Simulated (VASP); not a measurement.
# P: single point with PBEsol

Crystal: P.

```
CELL_PARAMETERS angstrom
3.48044 0.00000 0.00000
-1.74022 3.01415 0.00000
0.00000 0.00000 11.22511
ATOMIC_POSITIONS crystal
P 0.00000 0.00000 0.00000
P 0.00000 0.00000 0.50000
P 0.33333 0.66667 0.75000
P 0.66667 0.33333 0.25000
```

This isn't the form of P at room conditions, which is orthorhombic.

```json
{
 "Program": "VASP 6.6.1",
 "Task": "single point",
 "Functional": "PBEsol",
 "Potentials or basis": "VASP PAW PBE potentials, release 64 (P)",
 "Cutoff": "500 eV",
 "k mesh": "6 × 6 × 2",
 "Occupations": "gaussian, width 0.1 eV",
 "Spin": "no spin polarisation"
}
```

* Pressure: -18.0 GPa
* Band gap on the k mesh: zero (bands 10 and 11 overlap by 3.32 eV)

Stress tensor (GPa, compression positive):
```
-18.41   0.00   0.00
  0.00 -18.41   0.00
  0.00   0.00 -17.27
```

Levels at points of the mesh, in eV from the Fermi level:
```
           k point  band 6  band 7  band 8  band 9  band 10  band 11  band 12  band 13  band 14  band 15
(0.00, 0.00, 0.00)   -0.76   -0.73    1.67    1.67     1.98     1.98     2.05     2.05     2.41     2.41
(0.50, 0.00, 0.00)   -3.30   -2.51   -2.25   -0.88    -0.42     0.21     0.82     0.91     0.93     1.50
(0.00, 0.00, 0.50)   -2.69    1.41    1.41    1.77     1.77     1.77     1.77     2.29     2.29     2.29
(0.50, 0.00, 0.50)   -3.22   -2.71   -2.71   -0.16    -0.16     0.38     0.38     0.80     0.80     1.46
```

Wall time 43 s on 1 thread of Intel Xeon 8481C, on a shared host, peak memory 0.22 GiB.

Caveat: the cell stands under tension; the PAW data sets were made with another functional, which shifts forces and pressure a little.
